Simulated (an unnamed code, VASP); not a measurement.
Two plane-wave programs on V

```xyz
12
Lattice="2.5014 1.4442 8.4682 -2.5014 1.4442 8.4682 0.0000 -2.8884 8.4682" Properties=species:S:1:pos:R:3 pbc="T T T"
V    -1.2348    0.7129    5.4324
V     0.0000   -1.4259    5.4324
V     1.2348    0.7129    5.4324
V     1.2348   -0.7129   19.9722
V    -1.2348   -0.7129   19.9722
V     0.0000    1.4259   19.9722
V    -1.2228    0.7060    9.5043
V     0.0000   -1.4120    9.5043
V     1.2228    0.7060    9.5043
V     1.2228   -0.7060   15.9002
V    -1.2228   -0.7060   15.9002
V     0.0000    1.4120   15.9002
```

Alike in both runs: functional PBEsol; k mesh 9 × 9 × 9; occupations gaussian, width 0.1 eV; no spin polarisation.

The unnamed code relaxed the structure, and its values are those at the end. VASP's run is a single point on that final structure, the one shown.

```csv
,VASP,unnamed code
version,VASP 6.6.1,unnamed code
potentials or method,"VASP PAW PBE potentials, release 64 (V_sv)","scalar-relativistic, plane waves, PAW"
plane-wave cutoff (eV),520,420
valence electrons in the cell,156,156
```

|  | VASP | unnamed code | unnamed code less VASP |
| --- | --- | --- | --- |
| gap on the k mesh at the Fermi level (eV) | none | none | - |
| pressure (GPa) | 0.2 | 0.0 | -0.22 |
| rms of the force components (eV/Å) | 0.004 | 0.001 | -0.0028 |

VASP's potentials were made for PBE, not for PBEsol. A gap of «none» marks a metal or a gap that the smearing closes. With one functional, cell and mesh, what is left measures potentials, basis and numerics.
